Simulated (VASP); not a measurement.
Set up this calculation in VASP 6.6.1, as the native input.

```yaml
Task: relaxation of cell and atoms
Functional: PBE
Potentials_or_basis: VASP PAW PBE potentials, release 64 (Sm_3, H), 4f in core
Cutoff: 500 eV
k_mesh: 6 × 6 × 6
Occupations: gaussian, width 0.1 eV
Spin: no spin polarisation
Dipole_correction: no
Mended: yes
Further_INCAR_settings: ALGO = Normal; EDIFF = 1e-07; IBRION = 2; EDIFFG = -0.04; NSW = 90; ISIF = 3
```

The structure of SmH3 lies in POSCAR:

```
SmH3
1.0
    3.4101725573      0.0000000000      0.0000000000
    0.0000000000      3.4101725573      0.0000000000
    0.0000000000      0.0000000000      3.4101725573
Sm H
1 3
Direct
    0.0000000000      0.0000000000      0.0000000000
    0.0000000000      0.5000000000      0.5000000000
    0.5000000000      0.0000000000      0.5000000000
    0.5000000000      0.5000000000      0.0000000000
```

The cell was built from a structure type or drawn by symmetry, and may not be a known phase.

These files were run (other wordings do the same):

INCAR

```
SYSTEM = SmH3
PREC = Accurate
ENCUT = 500
EDIFF = 1E-7
ISMEAR = 0
SIGMA = 0.1
LREAL = .False.
LASPH = .True.
NELM = 200
ALGO = Normal
ISIF = 3
LWAVE = .False.
LCHARG = .False.
GGA = PE
IBRION = 2
NSW = 90
EDIFFG = -0.04
GGA_COMPAT = .False.
NELMIN = 4
LMAXMIX = 6
```

KPOINTS

```
Automatic mesh
0
Gamma
  6 6 6
  0 0 0
```

Potentials or basis: VASP PAW PBE potentials, release 64 (Sm_3, H), 4f in core.

The run is started by

```console
$ cat potpaw_PBE.64/Sm_3/POTCAR potpaw_PBE.64/H/POTCAR > POTCAR
$ mpirun -np 1 vasp_std > vasp.out
```

Results of the run:

- Pressure after relaxing: -0.4 GPa
- Band gap on the k mesh: zero (bands 7 and 8 overlap by 0.09 eV)

Caveat: the relaxation stopped at its first step, so nothing moved; spin-orbit coupling is left out, which moves the levels of the heavy elements; the 4f electrons are frozen in the core, so they carry no moment and show no levels.

Wall time 6.9 s on 1 thread of AMD EPYC 9R45 96-Core Processor (Zen 5), with other jobs on the host, peak memory 0.13 GiB.
